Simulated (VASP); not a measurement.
The system is Hf.

```
Hf
1.0
     3.19670    0.00000    0.00000
    -1.59835    2.76842    0.00000
     0.00000    0.00000    5.05780
Hf
2
Direct
  0.33333 0.66667 0.25000
  0.66667 0.33333 0.75000
```

```yaml
Program: VASP 6.6.1
Task: relaxation of volume and atoms at fixed shape
Functional: PBEsol
Potentials_or_basis: VASP PAW PBE potentials, release 64 (Hf_pv)
Cutoff: 500 eV
k_mesh: 7 × 7 × 4
Occupations: methfessel-paxton, width 0.05 eV
Spin: no spin polarisation
```

At the start: pressure -3.8 GPa; volume 22.38 Å³/atom.

Q: How do energy, volume and symmetry change on relaxing?

A: Over 3 steps the energy falls by 9.6 meV/atom and the volume is 21.62 Å³/atom (-3.4 %); space group P6_3/mmc (No. 194, to 0.1 Å) before and after.

Step by step:
```tsv
step	energy change (eV)	largest force (eV/Å)	pressure (GPa)	volume (Å³)
1	0.0000	0.0000	-3.84	44.76
2	0.0115	0.0000	5.43	41.37
3	-0.0192	0.0000	-0.11	43.24
```

Final structure:
```
Hf
1.0
     3.15998    0.00000    0.00000
    -1.57999    2.73662    0.00000
     0.00000    0.00000    4.99970
Hf
2
Direct
  0.33333 0.66667 0.25000
  0.66667 0.33333 0.75000
```

Caveat: the PAW data sets were made with another functional, which shifts forces and pressure a little.

The PBEsol cell relaxation behind this (2 atoms in its input) took 36 s on one MPI rank of Intel Xeon 8481C. Command: `mpirun -np 1 vasp_std > vasp.out`. The host was shared with other jobs.
